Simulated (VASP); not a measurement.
A run of VASP 6.6.1 is set up as follows.

The input POSCAR:

```
Si
1.0
    4.7422892754     -2.5290015844      0.0000000000
    4.7422892754      2.5290015844      0.0000000000
    0.0000000000      0.0000000000      5.2140184106
Si
8
Direct
    0.4999882949      0.5000117051      0.7708469308
    0.5000117051      0.4999882949      0.2291530692
    0.0000117051      0.9999882949      0.2708469308
    0.9999882949      0.0000117051      0.7291530692
    0.7251470617      0.7251470617      0.5000000000
    0.2251470617      0.2251470617      0.0000000000
    0.2748529383      0.2748529383      0.5000000000
    0.7748529383      0.7748529383      0.0000000000
```

Contents of INCAR.step1:

```
  PREC = Accurate
  ENCUT = 520
  ISMEAR = 0
  SIGMA = 0.15
  LREAL = False
  LASPH = True
  NELM = 60
  NBANDS = 26
  GGA = PE
  ALGO = Normal
  EDIFF = 1E-4
  LWAVE = True
  LCHARG = False
```

The input INCAR.step2:

```
  PREC = Accurate
  ENCUT = 520
  EDIFF = 1E-6
  ISMEAR = 0
  SIGMA = 0.15
  LREAL = False
  LASPH = True
  NELM = 60
  ALGO = Normal
  ISIF = 2
  LWAVE = False
  LCHARG = True
  METAGGA = R2SCAN
  LMIXTAU = True
  LELF = True
  LVHAR = True
  NBANDS = 26
  ISTART = 1
```

File KPOINTS:

```
regular mesh
0
Gamma
  10 10 8
```

Potentials or basis: VASP PAW PBE potentials, release 64 (Si).

The run is started by

```console
$ cat potpaw_PBE.64/Si/POTCAR > POTCAR
$ cp INCAR.step1 INCAR
$ mpirun -np 1 vasp_std > vasp.out
$ cp INCAR.step2 INCAR
$ mpirun -np 1 vasp_std > vasp.out
```

Question: What does it give for the pressure?

Answer: -2.9 GPa.

Question: Estimate the band gap on the k mesh.

Answer: Zero (bands 16 and 17 overlap by 2.59 eV).

Forces in eV/Å, atoms in the order of the input:
```
Si   0.000  0.000 -0.293
Si   0.000  0.000  0.293
Si   0.000  0.000 -0.293
Si   0.000  0.000  0.293
Si  -0.002  0.000  0.000
Si  -0.002  0.000  0.000
Si   0.002  0.000  0.000
Si   0.002  0.000  0.000
```

Caveat: the cell differs from its parent crystal (strain +0.030 along x and y, -0.030 along z); the stress differs along the axes, from -8 to 3 GPa; the PAW data sets were made with another functional, which shifts forces and pressure a little.

Timing: the r2SCAN single point behind this (8 atoms in its input) needed 22 min of wall time on one MPI rank of Intel Xeon 8259CL. The host was shared, so the time is rough.
